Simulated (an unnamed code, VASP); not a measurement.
Two plane-wave programs on SiSeS

Contents of POSCAR:

```
SiSeS
1.0
    3.3923941875      0.0000000000      0.0000000000
   -1.6961970938      2.9378995460      0.0000000000
    0.0000000000      0.0000000000     29.1716634352
Si S Se
1 1 1
Direct
    0.0000000000      0.0000000000      0.3102007697
    0.3333333333      0.6666666667      0.3544683643
    0.6666666667      0.3333333333      0.2608865874
```

File INCAR.step1:

```
SYSTEM = SiSeS
PREC     = Accurate       ! precision mode
ENCUT    = 520            ! plane-wave cutoff, eV
ISMEAR   = 0              ! smearing method
SIGMA    = 0.01           ! smearing width, eV
LREAL    = .FALSE.        ! projectors in reciprocal space
LASPH    = .TRUE.         ! aspherical terms in the spheres
NELM     = 80             ! most SCF steps
LDIPOL   = .TRUE.       
IDIPOL   = 3            
DIPOL    = 0.5 0.5 0.309
NBANDS   = 15             ! bands
GGA      = PE             ! functional
ALGO     = Normal         ! electronic algorithm
EDIFF    = 1E-4           ! SCF threshold, eV
LWAVE    = .TRUE.         ! write WAVECAR
LCHARG   = .FALSE.        ! write CHGCAR
```

Contents of INCAR.step2:

```
SYSTEM = SiSeS
PREC     = Accurate       ! precision mode
ENCUT    = 520            ! plane-wave cutoff, eV
EDIFF    = 1E-7           ! SCF threshold, eV
ISMEAR   = 0              ! smearing method
SIGMA    = 0.01           ! smearing width, eV
LREAL    = .FALSE.        ! projectors in reciprocal space
LASPH    = .TRUE.         ! aspherical terms in the spheres
NELM     = 80             ! most SCF steps
ALGO     = Normal         ! electronic algorithm
ISIF     = 2              ! what is computed and relaxed
LWAVE    = .FALSE.        ! write WAVECAR
LCHARG   = .FALSE.        ! write CHGCAR
LDIPOL   = .TRUE.       
IDIPOL   = 3            
DIPOL    = 0.5 0.5 0.309
METAGGA  = R2SCAN         ! meta-GGA
LMIXTAU  = .TRUE.       
NBANDS   = 15             ! bands
ISTART   = 1
```

Contents of KPOINTS:

```
regular mesh
0
G
  12 12 1
  0 0 0
```

Input for the unnamed code:

```yaml
crystal:
  lattice:
    - [3.3923941875, 0.0, 0.0]
    - [-1.6961970938, 2.937899546, 0.0]
    - [0.0, 0.0, 29.1716634352]
  atoms:
    - { symbol: Si, position: [0.0, 0.0, 0.3102007697] }
    - { symbol: S, position: [0.3333333333, 0.6666666667, 0.3544683643] }
    - { symbol: Se, position: [0.6666666667, 0.3333333333, 0.2608865874] }
  periodic: [true, true, false]
kpoints:
  mp_grid: { grid: [12, 12, 1] }
  band_path:
    path:
      - [0.0, 0.0, 0.0]
      - [0.5, 0.0, 0.0]
      - [0.3333333333, 0.3333333333, 0.0]
      - [0.0, 0.104167, 0.0]
      - [0.0, 0.5, 0.0]
    npoints: 1
hamiltonian:
  xc: r2scan
scf:
  occupations: { method: fixed }
  n_extra_bands: 4
output:
  forces: true
  stress: true
  eigenvalues: true
  write_density: true
  write_potential: true
  elf: true
  volumetric_format: npy
```

Alike in both runs: task single point; functional r2SCAN; k mesh 12 × 12 × 1; no spin polarisation.

|  | VASP | unnamed code |
| --- | --- | --- |
| version | VASP 6.6.1 | unnamed code |
| potentials or method | VASP PAW PBE potentials, release 64 (Si, S, Se) | plane waves, PAW |
| plane-wave cutoff (eV) | 520 | 500 |
| occupations | gaussian, width 0.01 eV | fixed |
| valence electrons in the cell | 16 | 26 |

```csv
,VASP,unnamed code,unnamed code less VASP
gap on the k mesh at the Fermi level (eV),1.06,1.06,0.000
rms of the force components (eV/Å),0.010,0.000,-0.0100
```

VASP's potentials were made for PBE, not for r2SCAN. Atom by atom the forces differ by 0.010 eV/Å (rms over components). VASP's potentials hold 16 valence electrons a cell and the unnamed code's 26, so a difference there can come from the potentials and not from the codes. The unnamed code's warnings: xc potential rough in thin density.

Cost of the runs:

- unnamed code: 12 s of wall time on 4 threads of an Arm Neoverse V1, started by `dft run input.yaml --threads 4 --pin off --max-ram 5529MiB --backend cpu --events-out ev --progress --plain --runs-dir out`.

Each time is that of a single run on a host shared with other jobs, which can slow it. A run may also have computed things that aren't shown. The unnamed code was a development build.
